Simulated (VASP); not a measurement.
# CoPtO2 (R-3m) in VASP: single point with PBE

Aim: the single point of CoPtO2 with PBE.

All numbers are computed with VASP 6.6.1; they aren't measurements. Logs are shortened: lines on timing, memory, paths and dates and some standing lists are left out, and cuts for length are marked.

## (1) The cell of the first run

It takes space group R-3m (No. 166, trigonal). The conventional cell has a = 2.855 Å, b = 2.855 Å, c = 17.883 Å, α = 90.00°, β = 90.00°, γ = 120.00°. Within 2.5 Å of Co (site symmetry -3m) lie 6 O at 1.91 Å. Within 2.7 Å of Pt (site symmetry -3m) lie 2 O at 2.01 Å. O (site symmetry 3m) has 3 Co at 1.91 Å and 1 Pt at 2.01 Å and 3 O at 2.55 Å within 2.6 Å.

## (2) Single point, PBE

POSCAR

```
CoPtO2
1.0
    1.4273949814      0.8241068767      5.9610846545
   -1.4273949814      0.8241068767      5.9610846545
    0.0000000000     -1.6482137535      5.9610846545
Co Pt O
1 1 2
Direct
    0.5000000000      0.5000000000      0.5000000000
    0.0000000000      0.0000000000      0.0000000000
    0.8876528271      0.8876528271      0.8876528271
    0.1123471729      0.1123471729      0.1123471729
```

INCAR.step1

```
PREC = Accurate ; ENCUT = 520
EDIFF = 1E-6 ; ISMEAR = 0
SIGMA = 0.1 ; LREAL = F
LASPH = T ; NELM = 100
ALGO = Normal ; ISIF = 2
LWAVE = F ; LCHARG = T
LMAXMIX = 4 ; GGA = PE
NBANDS = 24
```

KPOINTS.step1

```
regular mesh
0
Gamma
  18 18 18
```

INCAR.step2

```
PREC = Accurate ; ENCUT = 520
EDIFF = 1E-6 ; ISMEAR = -5
SIGMA = 0.1 ; LREAL = F
LASPH = T ; NELM = 100
ALGO = Normal ; ISIF = 2
LWAVE = F ; LCHARG = F
LMAXMIX = 4 ; GGA = PE
LORBIT = 11 ; NBANDS = 24
NEDOS = 1001 ; ICHARG = 11
```

KPOINTS.step2

```
regular mesh
0
Gamma
  27 27 27
```

Potentials or basis: VASP PAW PBE potentials, release 64 (Co, Pt, O).

Run with:

```bash
$ cat potpaw_PBE.64/Co/POTCAR potpaw_PBE.64/Pt/POTCAR potpaw_PBE.64/O/POTCAR > POTCAR
$ cp INCAR.step1 INCAR
$ cp KPOINTS.step1 KPOINTS
$ mpirun -np 1 vasp_std > vasp.out
$ cp INCAR.step2 INCAR
$ cp KPOINTS.step2 KPOINTS
$ mpirun -np 1 vasp_std > vasp.out
```

OUTCAR:

```text
PREC = Accurate
   ENCUT = 520
   EDIFF = 1E-6
   ISMEAR = -5
   LREAL = F
   LASPH = T
   NELM = 100
   ISIF = 2
   GGA = PE
   LORBIT = 11
   ICHARG = 11

 ion  position               nearest neighbor table
   1  0.500  0.500  0.500-   4 1.91   3 1.91   4 1.91   4 1.91   3 1.91   3 1.91
   2  0.000  0.000  0.000-   3 2.01   4 2.01
   3  0.888  0.888  0.888-   1 1.91   1 1.91   1 1.91   2 2.01
   4  0.112  0.112  0.112-   1 1.91   1 1.91   1 1.91   2 2.01

  LATTYP: Found a trigonal (rhomboedric) cell.
 ALAT       =     6.1847505071
 COS(alpha) =     0.8934695021

  Lattice vectors:

 A1 = (   1.4273949814,   0.8241068767,   5.9610846545)
 A2 = (  -1.4273949814,   0.8241068767,   5.9610846545)
 A3 = (   0.0000000000,  -1.6482137535,   5.9610846545)

Analysis of symmetry for initial positions (statically):
=====================================================================
 Subroutine PRICEL returns:
 Original cell was already a primitive cell.

 Routine SETGRP: Setting up the symmetry group for a
 trigonal (rhombohedral) supercell.

 Subroutine GETGRP returns: Found 12 space group operations
 (whereof 12 operations were pure point group operations)
 out of a pool of 12 trial point group operations.

The static configuration has the point symmetry D_3d.

Analysis of symmetry for dynamics (positions and initial velocities):
=====================================================================
 Subroutine PRICEL returns:
 Original cell was already a primitive cell.

 Routine SETGRP: Setting up the symmetry group for a
 trigonal (rhombohedral) supercell.

 Subroutine GETGRP returns: Found 12 space group operations
 (whereof 12 operations were pure point group operations)
 out of a pool of 12 trial point group operations.

The dynamic configuration has the point symmetry D_3d.

 Subroutine INISYM returns: Found 12 space group operations
 (whereof 12 operations are pure point group operations),
 and found     1 'primitive' translations

----------------------------------------------------------------------------------------

                                     Primitive cell

  volume of cell :      42.0731

  direct lattice vectors                    reciprocal lattice vectors
     1.427394981  0.824106877  5.961084654     0.350288467  0.202239141  0.055918235
    -1.427394981  0.824106877  5.961084654    -0.350288467  0.202239141  0.055918235
     0.000000000 -1.648213754  5.961084654     0.000000000 -0.404478282  0.055918235

  length of vectors
     6.184750507  6.184750507  6.184750507     0.408325274  0.408325274  0.408325274

  position of ions in fractional coordinates (direct lattice)
     0.500000000  0.500000000  0.500000000
     0.000000000  0.000000000  0.000000000
     0.887652827  0.887652827  0.887652827
     0.112347173  0.112347173  0.112347173

  ion indices of the primitive-cell ions
   primitive index   ion index
                 1           1
                 2           2
                 3           3
                 4           4

----------------------------------------------------------------------------------------

 KPOINTS: regular mesh

Automatic generation of k-mesh.
 Grid dimensions read from file:
 generate k-points for:   27   27   27

 Generating k-lattice:

  Cartesian coordinates                     Fractional coordinates (reciprocal lattice)
     0.012973647  0.007490339  0.002071046     0.037037037 -0.000000000  0.000000000
    -0.012973647  0.007490339  0.002071046    -0.000000000  0.037037037  0.000000000
     0.000000000 -0.014980677  0.002071046    -0.000000000 -0.000000000  0.037037037

  Length of vectors
     0.015123158  0.015123158  0.015123158

  Shift w.r.t. Gamma in fractional coordinates (k-lattice)
     0.000000000  0.000000000  0.000000000

 TETIRR: Found   9855 inequivalent tetrahedra from   118098

 Subroutine IBZKPT returns following result:
 ===========================================

 Found   1834 irreducible k-points:

 Following reciprocal coordinates:
            Coordinates               Weight
  0.000000  0.000000  0.000000      1.000000
  0.037037  0.000000  0.000000      6.000000
  0.074074  0.000000  0.000000      6.000000
  0.111111  0.000000  0.000000      6.000000
  0.148148  0.000000  0.000000      6.000000
  0.185185 -0.000000  0.000000      6.000000
[... 16 lines left out ...]
  0.333333  0.037037  0.000000     12.000000
  0.370370  0.037037  0.000000     12.000000
 [... further k-points ...]
   k-points           NKPTS =   1834   k-points in BZ     NKDIM =   1834   number of bands    NBANDS=     24
   number of dos      NEDOS =   1001   number of ions     NIONS =      4
   total plane-waves  NPLWV = 110592
   dimension x,y,z NGX =    48 NGY =   48 NGZ =   48
   dimension x,y,z NGXF=    96 NGYF=   96 NGZF=   96
   ions per type =               1   1   2
   NGX,Y,Z   is equivalent  to a cutoff of  12.90, 12.90, 12.90 a.u.
   NGXF,Y,Z  is equivalent  to a cutoff of  25.80, 25.80, 25.80 a.u.
 SYSTEM =  unknown system
   PREC   = accura    normal or accurate (medium, high low for compatibility)
   ISTART =      0    job   : 0-new  1-cont  2-samecut
   ICHARG =     11    charge: 1-file 2-atom 10-const
   ISPIN  =      1    spin polarized calculation?
   LNONCOLLINEAR =      F non collinear calculations
   LSORBIT =      F    spin-orbit coupling
   LASPH  =      T    aspherical Exc in radial PAW
   ENCUT  =  520.0 eV  38.22 Ry    6.18 a.u.  11.50 11.50 11.50*2*pi/ulx,y,z
   NELM   =    100;   NELMIN=  2; NELMDL=  0     # of ELM steps
   EDIFF  = 0.1E-05   stopping-criterion for ELM
   LREAL  =      F    real-space projection
   EDIFFG = 0.1E-04   stopping-criterion for IOM
   NSW    =      0    number of steps for IOM
   IBRION =     -1    ionic relax: 0-MD 1-quasi-New 2-CG
   NFREE  =      0    steps in history (QN), initial steepest desc. (CG)
   ISIF   =      2    stress and relaxation
   ISYM   =      2    0-nonsym 1-usesym 2-fastsym
   POTIM  = 0.5000    time-step for ionic-motion
   TEBEG  =    0.0;   TEEND  =   0.0 temperature during run
   PSTRESS=    0.0 pullay stress
   NELECT =      31.0000    total number of electrons
   NUPDOWN=      -1.0000    fix difference up-down
   EMIN   =  10.00;   EMAX   =-10.00  energy-range for DOS
   EFERMI =   0.00;   METHOD = LEGACY
   ISMEAR =    -5;   SIGMA  =   0.10  broadening in eV -4-tet -1-fermi 0-gaus
   EFERMI_NEDOS =   21; number of points for ismear=-14 and -15
   IALGO  =     38    algorithm
   IMIX   =      4    mixing-type and parameters
     AMIX     =   0.40;   BMIX     =  1.00
     AMIX_MAG =   1.60;   BMIX_MAG =  1.00
  volume/ion in A,a.u.               =      10.52        70.98
  Fermi-wavevector in a.u.,A,eV,Ry     =   1.478634  2.794213 29.747208  2.186358
  Thomas-Fermi vector in A             =   2.592891
   LORBIT       =     11    0 simple, 1 ext, 2 COOP (PROOUT), +10 PAW based schemes
   GGA     = PE    functional components
   LHFCALC =     F    Hartree Fock is set to
   AEXX    =    0.0000 exact exchange contribution
   IVDW    =     0    specifies the selected vdW correction
   LEPSILON=     F    determine dielectric tensor
   LRPA    =     F    only Hartree local field effects (RPA)
 non-spin polarized calculation
 Fermi weights with tetrahedron method with Bloechl corrections
  energy-cutoff  :      520.00
  volume of cell :       42.07
 maximum number of plane-waves:      1153
 NGX is ok and might be reduce to    48

 number of electron      30.9999998 magnetization

 Free energy of the ion-electron system (eV)
  ---------------------------------------------------
  ext. energy  EPLUGINS =         0.00000000
  ---------------------------------------------------
  free energy    TOTEN  =       -26.45311186 eV

  energy without entropy =      -26.45311186  energy(sigma->0) =      -26.45311186

 E-fermi :   8.3567     XC(G=0): -12.5364

 val. band max:        8.3539770269   @ k =  -0.3333   0.3333   0.2593
 cond. band min:       8.3810008628   @ k =   0.4074   0.2963   0.0000
 fundamental gap:      0.0270238359
 Fermi energy:         8.3567424541

 k-point     1 :       0.0000    0.0000    0.0000
  band No.  band energies     occupation
      1     -13.0475      2.00000
      2     -11.2065      2.00000
      3      -1.0850      2.00000
      4       1.5451      2.00000
      5       1.9610      2.00000
      6       1.9610      2.00000
[... 16 lines left out ...]
     23      23.9999      0.00000
     24      25.5079      0.00000

 k-point     2 :       0.0370    0.0000    0.0000
  band No.  band energies     occupation
      1     -13.0321      2.00000
      2     -11.2054      2.00000
      3      -1.0649      2.00000
      4       1.5833      2.00000
      5       1.9113      2.00000
      6       1.9686      2.00000
[... 16 lines left out ...]
     23      24.0345      0.00000
     24      25.3150      0.00000

 k-point     3 :       0.0741    0.0000    0.0000
  band No.  band energies     occupation
      1     -12.9867      2.00000
      2     -11.2017      2.00000
      3      -1.0057      2.00000
      4       1.6943      2.00000
      5       1.7805      2.00000
      6       1.9907      2.00000
[... 16 lines left out ...]
     23      24.1080      0.00000
     24      24.8242      0.00000
[... 514 lines left out ...]
 k-point    23 :       0.3333    0.0370    0.0000
  band No.  band energies     occupation
      1     -12.1376      2.00000
      2     -11.1894      2.00000
      3      -0.0444      2.00000
      4       0.7094      2.00000
      5       1.8359      2.00000
      6       2.3792      2.00000
[... 16 lines left out ...]
     23      21.5012      0.00000
     24      23.1551      0.00000

 k-point    24 :       0.3704    0.0370    0.0000
  band No.  band energies     occupation
      1     -11.9799      2.00000
      2     -11.2020      2.00000
      3       0.0755      2.00000
      4       0.5916      2.00000
      5       1.6624      2.00000
      6       2.4384      2.00000
[... 16 lines left out ...]
     23      21.3774      0.00000
     24      22.8707      0.00000

 [... further k-points ...]
[... 5 lines left out ...]
  --------------------------------------------------------------------------------------
  -------------------------------------------------------------------------------------
  Total        0.1866552      0.1866552      0.2700706      0.0000000     -0.0000000      0.0000000
  in kB        7.1079842      7.1079842     10.2845099      0.0000000     -0.0000000      0.0000000
  external PRESSURE =       8.1668261 kB  Pullay stress =       0.0000000 kB

 VOLUME and BASIS-vectors are now :
 -----------------------------------------------------------------------------
  energy-cutoff  :      520.00
  volume of cell :       42.07
      direct lattice vectors                 reciprocal lattice vectors
     1.427394981  0.824106877  5.961084654     0.350288467  0.202239141  0.055918235
    -1.427394981  0.824106877  5.961084654    -0.350288467  0.202239141  0.055918235
     0.000000000 -1.648213754  5.961084654     0.000000000 -0.404478282  0.055918235

 POSITION                                       TOTAL-FORCE (eV/Angst)
 -----------------------------------------------------------------------------------
      0.00000     -0.00000      8.94163        -0.000000     -0.000000      0.000000
      0.00000      0.00000      0.00000         0.000000     -0.000000      0.000000
      0.00000     -0.00000     15.87412        -0.000000     -0.000000      0.021689
      0.00000     -0.00000      2.00913        -0.000000      0.000000     -0.021689
 -----------------------------------------------------------------------------------
    total drift:                               -0.000000     -0.000000      0.000000

  FREE ENERGIE OF THE ION-ELECTRON SYSTEM (eV)
  ---------------------------------------------------
  free  energy   TOTEN  =       -26.4531118595 eV

  energy  without entropy=      -26.4531118595  energy(sigma->0) =      -26.45311186

 total charge

# of ion       s       p       d       tot
------------------------------------------
    1        0.419   0.635   7.335   8.388
    2        0.637   0.543   7.998   9.178
    3        1.557   3.444   0.000   5.000
    4        1.557   3.444   0.000   5.000
--------------------------------------------------
tot          4.169   8.066  15.332  27.567
```

Run time: 81 min. Hardware: 1 thread of AMD EPYC 7R13 (Zen 3), shared host; peak memory 1.9 GiB.

What came out:

```
Valence electrons inside the program's atomic spheres : Co 8.39; Pt 9.18; O 5.00
```

Caveat: spin-orbit coupling is left out, which moves the levels of the heavy elements; an odd number of electrons without spin polarisation forces a metal; a magnetic or distorted state may lie lower; the run has no spin polarisation; semilocal functionals often make such compounds metallic where correlation or magnetic order opens a gap, which also shifts bond lengths; tetrahedron occupations give inexact forces and stress in metals.
